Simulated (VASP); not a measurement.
# Mg2Se (I4/mmm) in VASP: a series of runs

Mg2Se is run at these levels: PBE; tasks: single point, relaxation of cell and atoms.

All numbers are computed with VASP 6.6.1; they aren't measurements. Logs are shortened: lines on timing, memory, paths and dates and some standing lists are left out, and cuts for length are marked.

## Step 1: The cell of the first run

It takes space group I4/mmm (No. 139, tetragonal). Conventional cell: a = 3.438 Å, b = 3.438 Å, c = 11.188 Å, α = 90.00°, β = 90.00°, γ = 90.00°. Mg (site symmetry 4mm) has 4 Se at 2.91 Å and 9 Mg at 3.20 to 3.44 Å within 3.8 Å. Se (site symmetry 4/mmm) has 8 Mg at 2.91 Å and 4 Se at 3.44 Å within 3.8 Å.

## Step 2: Single point, PBE

Contents of INCAR:

```
SYSTEM = Mg2Se
  PREC = Accurate
  ENCUT = 520
  EDIFF = 1E-7
  ISMEAR = 0
  SIGMA = 0.1
  LREAL = .FALSE.
  LASPH = .TRUE.
  NELM = 100
  ALGO = Normal
  ISIF = 2
  LWAVE = .FALSE.
  LCHARG = .TRUE.
  GGA = PE
  LELF = .TRUE.
  LVHAR = .TRUE.
  NBANDS = 12
```

Contents of KPOINTS:

```
regular mesh
0
G
  6 6 6
  0 0 0
```

Contents of POSCAR:

```
Mg2Se
1.0
   -1.7189662152      1.7189662152      5.5942331554
    1.7189662152     -1.7189662152      5.5942331554
    1.7189662152      1.7189662152     -5.5942331554
Mg Se
2 1
Direct
    0.6428123641      0.6428123641      0.0000000000
    0.3571876359      0.3571876359      0.0000000000
    0.0000000000      0.0000000000      0.0000000000
```

Potentials or basis: VASP PAW PBE potentials, release 64 (Mg, Se).

Started as:

```
$ cat potpaw_PBE.64/Mg/POTCAR potpaw_PBE.64/Se/POTCAR > POTCAR
$ mpirun -np 1 vasp_std > vasp.out
```

OUTCAR:

```text
SYSTEM = Mg2Se
   PREC = Accurate
   ENCUT = 520
   EDIFF = 1E-7
   ISMEAR = 0
   LREAL = .FALSE.
   LASPH = .TRUE.
   NELM = 100
   ISIF = 2
   GGA = PE

 ion  position               nearest neighbor table
   1  0.643  0.643  0.000-   3 2.91   3 2.91   3 2.91   3 2.91   2 3.20   2 3.42   2 3.42   2 3.42
                             2 3.42
   2  0.357  0.357  0.000-   3 2.91   3 2.91   3 2.91   3 2.91   1 3.20   1 3.42   1 3.42   1 3.42
                             1 3.42
   3  0.000  0.000  0.000-   1 2.91   1 2.91   1 2.91   2 2.91   1 2.91   2 2.91   2 2.91   2 2.91

  LATTYP: Found a body centered tetragonal cell.
 ALAT       =     3.4379324304
 C/A-ratio  =     3.2544171642

  Lattice vectors:

 A1 = (  -1.7189662152,   1.7189662152,   5.5942331554)
 A2 = (   1.7189662152,  -1.7189662152,   5.5942331554)
 A3 = (   1.7189662152,   1.7189662152,  -5.5942331554)

Analysis of symmetry for initial positions (statically):
=====================================================================
 Subroutine PRICEL returns:
 Original cell was already a primitive cell.

 Routine SETGRP: Setting up the symmetry group for a
 body centered tetragonal supercell.

 Subroutine GETGRP returns: Found 16 space group operations
 (whereof 16 operations were pure point group operations)
 out of a pool of 16 trial point group operations.

The static configuration has the point symmetry D_4h.

Analysis of symmetry for dynamics (positions and initial velocities):
=====================================================================
 Subroutine PRICEL returns:
 Original cell was already a primitive cell.

 Routine SETGRP: Setting up the symmetry group for a
 body centered tetragonal supercell.

 Subroutine GETGRP returns: Found 16 space group operations
 (whereof 16 operations were pure point group operations)
 out of a pool of 16 trial point group operations.

The dynamic configuration has the point symmetry D_4h.

 Subroutine INISYM returns: Found 16 space group operations
 (whereof 16 operations are pure point group operations),
 and found     1 'primitive' translations

----------------------------------------------------------------------------------------

                                     Primitive cell

  volume of cell :      66.1204

  direct lattice vectors                    reciprocal lattice vectors
    -1.718966215  1.718966215  5.594233155     0.000000000  0.290872500  0.089377755
     1.718966215 -1.718966215  5.594233155     0.290872500  0.000000000  0.089377755
     1.718966215  1.718966215 -5.594233155     0.290872500  0.290872500  0.000000000

[... 93 lines left out ...]
   POTIM  = 0.5000    time-step for ionic-motion
   TEBEG  =    0.0;   TEEND  =   0.0 temperature during run
   PSTRESS=    0.0 pullay stress
   NELECT =      10.0000    total number of electrons
   NUPDOWN=      -1.0000    fix difference up-down
   EMIN   =  10.00;   EMAX   =-10.00  energy-range for DOS
   EFERMI =   0.00;   METHOD = LEGACY
   ISMEAR =     0;   SIGMA  =   0.10  broadening in eV -4-tet -1-fermi 0-gaus
   EFERMI_NEDOS =   21; number of points for ismear=-14 and -15
   IALGO  =     38    algorithm
   IMIX   =      4    mixing-type and parameters
     AMIX     =   0.40;   BMIX     =  1.00
     AMIX_MAG =   1.60;   BMIX_MAG =  1.00
  volume/ion in A,a.u.               =      22.04       148.73
  Fermi-wavevector in a.u.,A,eV,Ry     =   0.872227  1.648271 10.351050  0.760781
  Thomas-Fermi vector in A             =   1.991447
   LORBIT       =      0    0 simple, 1 ext, 2 COOP (PROOUT), +10 PAW based schemes
   GGA     = PE    functional components
   LHFCALC =     F    Hartree Fock is set to
   AEXX    =    0.0000 exact exchange contribution
   IVDW    =     0    specifies the selected vdW correction
   LEPSILON=     F    determine dielectric tensor
   LRPA    =     F    only Hartree local field effects (RPA)
 non-spin polarized calculation
 Gauss-broadening in eV      SIGMA  =   0.10
  energy-cutoff  :      520.00
  volume of cell :       66.12
 maximum number of plane-waves:      1796
 NGX is ok and might be reduce to    48

 number of electron      10.0000000 magnetization

 Free energy of the ion-electron system (eV)
  ---------------------------------------------------
  ext. energy  EPLUGINS =         0.00000000
  ---------------------------------------------------
  free energy    TOTEN  =        -7.83709128 eV

  energy without entropy =       -7.83150745  energy(sigma->0) =       -7.83429936

 E-fermi :   3.5300     XC(G=0):  -9.0277

 val. band max:        3.4662760361   @ k =   0.3333   0.3333   0.0000
 cond. band min:       3.5571861933   @ k =   0.5000   0.3333   0.0000
 fundamental gap:      0.0909101572
 Fermi energy:         3.5300369366

 k-point     1 :       0.0000    0.0000    0.0000
  band No.  band energies     occupation
      1     -10.2295      2.00000
      2      -1.2380      2.00000
      3      -0.4531      2.00000
      4       2.4871      2.00000
      5       2.4871      2.00000
      6       5.6867      0.00000
      7       8.5089      0.00000
      8       9.1167      0.00000
      9       9.7561      0.00000
     10       9.7561      0.00000
     11      10.0100      0.00000
     12      12.9728      0.00000
[... 331 lines left out ...]
 k-point    24 :      -0.1667   -0.3333    0.1667
  band No.  band energies     occupation
      1     -10.0152      2.00000
      2      -1.9528      2.00000
      3       0.4156      2.00000
      4       1.7648      2.00000
      5       2.6472      2.00000
      6       6.3605      0.00000
      7       6.9504      0.00000
      8       8.4493      0.00000
      9       9.6401      0.00000
     10      10.4850      0.00000
     11      11.3447      0.00000
     12      11.7708      0.00000

 [... further k-points ...]
[... 5 lines left out ...]
  --------------------------------------------------------------------------------------
  -------------------------------------------------------------------------------------
  Total       -0.0384406     -0.0384406      0.0911524      0.0000000      0.0000000     -0.0000000
  in kB       -0.9314632     -0.9314632      2.2087352      0.0000000      0.0000000     -0.0000000
  external PRESSURE =       0.1152696 kB  Pullay stress =       0.0000000 kB

 VOLUME and BASIS-vectors are now :
 -----------------------------------------------------------------------------
  energy-cutoff  :      520.00
  volume of cell :       66.12
      direct lattice vectors                 reciprocal lattice vectors
    -1.718966215  1.718966215  5.594233155     0.000000000  0.290872500  0.089377755
     1.718966215 -1.718966215  5.594233155     0.290872500  0.000000000  0.089377755
     1.718966215  1.718966215 -5.594233155     0.290872500  0.290872500  0.000000000

 POSITION                                       TOTAL-FORCE (eV/Angst)
 -----------------------------------------------------------------------------------
      0.00000      0.00000      7.19208         0.000000      0.000000      0.000349
      0.00000      0.00000      3.99638        -0.000000     -0.000000     -0.000349
      0.00000      0.00000      0.00000         0.000000      0.000000     -0.000000
 -----------------------------------------------------------------------------------
    total drift:                                0.000000      0.000000     -0.000000

  FREE ENERGIE OF THE ION-ELECTRON SYSTEM (eV)
  ---------------------------------------------------
  free  energy   TOTEN  =        -7.8370912793 eV

  energy  without entropy=       -7.8315074488  energy(sigma->0) =       -7.83429936
```

OSZICAR:

```text
N       E                     dE             d eps       ncg     rms          rms(c)
DAV:   1     0.179511939761E+02    0.17951E+02   -0.37965E+03   720   0.665E+02
DAV:   2    -0.641853422504E+01   -0.24370E+02   -0.22455E+02   924   0.878E+01
DAV:   3    -0.825662850115E+01   -0.18381E+01   -0.18308E+01   896   0.220E+01
DAV:   4    -0.826795401339E+01   -0.11326E-01   -0.11323E-01   836   0.213E+00
DAV:   5    -0.826802910131E+01   -0.75088E-04   -0.75088E-04   888   0.184E-01    0.357E+00
DAV:   6    -0.789282113935E+01    0.37521E+00   -0.73655E-01   804   0.337E+00    0.213E+00
DAV:   7    -0.784314793874E+01    0.49673E-01   -0.28974E-01   868   0.221E+00    0.978E-01
DAV:   8    -0.783845489515E+01    0.46930E-02   -0.30842E-02   816   0.818E-01    0.246E-01
DAV:   9    -0.783709171970E+01    0.13632E-02   -0.63463E-03   820   0.352E-01    0.754E-02
DAV:  10    -0.783709463176E+01   -0.29121E-05   -0.32611E-04   856   0.101E-01    0.168E-02
DAV:  11    -0.783709132685E+01    0.33049E-05   -0.16205E-05   860   0.210E-02    0.632E-03
DAV:  12    -0.783709117838E+01    0.14847E-06   -0.11772E-06   872   0.582E-03    0.185E-03
DAV:  13    -0.783709128798E+01   -0.10960E-06   -0.14047E-07   636   0.193E-03    0.184E-04
DAV:  14    -0.783709127931E+01    0.86653E-08   -0.13916E-08   512   0.616E-04
   1 F= -.78370913E+01 E0= -.78342994E+01  d E =-.558383E-02
```

Wall time 57 s (1 thread of Intel Xeon Platinum 8488C (Sapphire Rapids), shared host); peak memory 0.31 GiB.

What came out:

```yaml
Free_energy: -7.8371 eV
Pressure: 0.0 GPa
Band_gap_on_the_k_mesh: zero (bands 5 and 6 overlap by 0.47 eV)
```

Stress tensor (GPa, compression positive):
```
-0.09  0.00  0.00
 0.00 -0.09  0.00
 0.00  0.00  0.22
```

Caveat: semilocal functionals underestimate gaps, and a narrow one can read as zero.

## Step 3: Single point, PBE

This run uses another cell than the first one, of 22.27 Å³/atom.

Contents of INCAR:

```
SYSTEM = Mg2Se
  PREC = Accurate
  ENCUT = 520
  EDIFF = 1E-6
  ISMEAR = 0
  SIGMA = 0.1
  LREAL = .False.
  LASPH = .True.
  NELM = 80
  ALGO = Normal
  ISIF = 2
  LWAVE = .False.
  LCHARG = .False.
  GGA = PE
  NBANDS = 12
```

Contents of KPOINTS:

```
Automatic mesh
0
Gamma
  6 6 6
  0 0 0
```

Contents of POSCAR:

```
Mg2Se
1.0
   -2.1674903560      2.1674903560      3.5549070621
    2.1674903560     -2.1674903560      3.5549070621
    2.1674903560      2.1674903560     -3.5549070621
Mg Se
2 1
Direct
    0.5930000000      0.5930000000      0.0000000000
    0.4070000000      0.4070000000      0.0000000000
    0.0000000000      0.0000000000      0.0000000000
```

Potentials or basis: VASP PAW PBE potentials, release 64 (Mg, Se).

Started as:

```
$ cat potpaw_PBE.64/Mg/POTCAR potpaw_PBE.64/Se/POTCAR > POTCAR
$ mpirun -np 1 vasp_std > vasp.out
```

OUTCAR:

```text
SYSTEM = Mg2Se
   PREC = Accurate
   ENCUT = 520
   EDIFF = 1E-6
   ISMEAR = 0
   LREAL = .False.
   LASPH = .True.
   NELM = 80
   ISIF = 2
   GGA = PE

 ion  position               nearest neighbor table
   1  0.593  0.593  0.000-   2 1.32   3 2.89   3 3.14   3 3.14   3 3.14   3 3.14
   2  0.407  0.407  0.000-   1 1.32   3 2.89   3 3.14   3 3.14   3 3.14   3 3.14
   3  0.000  0.000  0.000-   1 2.89   2 2.89   1 3.14   2 3.14   1 3.14   1 3.14   1 3.14   2 3.14
                             2 3.14   2 3.14

 -----------------------------------------------------------------------------
|                                                                             |
|           W    W    AA    RRRRR   N    N  II  N    N   GGGG   !!!           |
|           W    W   A  A   R    R  NN   N  II  NN   N  G    G  !!!           |
|           W    W  A    A  R    R  N N  N  II  N N  N  G       !!!           |
|           W WW W  AAAAAA  RRRRR   N  N N  II  N  N N  G  GGG   !            |
|           WW  WW  A    A  R   R   N   NN  II  N   NN  G    G                |
|           W    W  A    A  R    R  N    N  II  N    N   GGGG   !!!           |
|                                                                             |
|     The distance between some ions is very small. Please check the          |
|     nearest-neighbor list in the OUTCAR file.                               |
|     I HOPE YOU KNOW WHAT YOU ARE DOING!                                     |
|                                                                             |
[... 540 lines left out ...]
 k-point    24 :      -0.1667   -0.3333    0.1667
  band No.  band energies     occupation
      1      -9.7281      2.00000
      2      -1.4146      2.00000
      3       0.1920      2.00000
      4       0.6529      2.00000
      5       2.7286      2.00000
      6       5.1051      0.00000
      7       6.5221      0.00000
      8       6.8639      0.00000
      9       7.8989      0.00000
     10       9.1400      0.00000
     11       9.3981      0.00000
     12      11.6250      0.00000

 [... further k-points ...]
[... 5 lines left out ...]
  --------------------------------------------------------------------------------------
  -------------------------------------------------------------------------------------
  Total       -1.4507952     -1.4507952     28.3869487      0.0000000      0.0000000      0.0000000
  in kB      -34.7947799    -34.7947799    680.8112205      0.0000000      0.0000000      0.0000000
  external PRESSURE =     203.7405535 kB  Pullay stress =       0.0000000 kB

 VOLUME and BASIS-vectors are now :
 -----------------------------------------------------------------------------
  energy-cutoff  :      520.00
  volume of cell :       66.80
      direct lattice vectors                 reciprocal lattice vectors
    -2.167490356  2.167490356  3.554907062     0.000000000  0.230681534  0.140650653
     2.167490356 -2.167490356  3.554907062     0.230681534  0.000000000  0.140650653
     2.167490356  2.167490356 -3.554907062     0.230681534  0.230681534  0.000000000

 POSITION                                       TOTAL-FORCE (eV/Angst)
 -----------------------------------------------------------------------------------
      0.00000      0.00000      4.21612         0.000000      0.000000     22.957869
      0.00000      0.00000      2.89369         0.000000      0.000000    -22.957869
      0.00000      0.00000      0.00000        -0.000000     -0.000000      0.000000
 -----------------------------------------------------------------------------------
    total drift:                                0.000000     -0.000000     -0.000000

  FREE ENERGIE OF THE ION-ELECTRON SYSTEM (eV)
  ---------------------------------------------------
  free  energy   TOTEN  =         4.6636302957 eV

  energy  without entropy=        4.6691606249  energy(sigma->0) =        4.66639546
```

Run time: 19 s. Hardware: 1 thread of Intel Xeon Platinum 8488C (Sapphire Rapids), shared host; peak memory 0.21 GiB.

Results:

| Quantity | Value |
| --- | --- |
| Free energy | 4.6636 eV |
| Pressure | 20.4 GPa |
| Largest force | 22.958 eV/Å |
| Band gap on the k mesh | 0.16 eV |

Forces on the atoms (eV/Å):
```
Mg    0.000   0.000  22.958
Mg    0.000   0.000 -22.958
Se    0.000   0.000   0.000
```

Caveat: atoms lie so close that the PAW spheres overlap strongly, which falsifies energies and pressures; the stress differs along the axes, from -3 to 68 GPa; forces of over 1 eV/Å act on the atoms, so gaps and moduli don't describe the material at rest. A k mesh can miss the band edges.

(Continued in part 2 of 2.)

The gap in the log of VASP goes by the Fermi energy; the results here count the filled bands.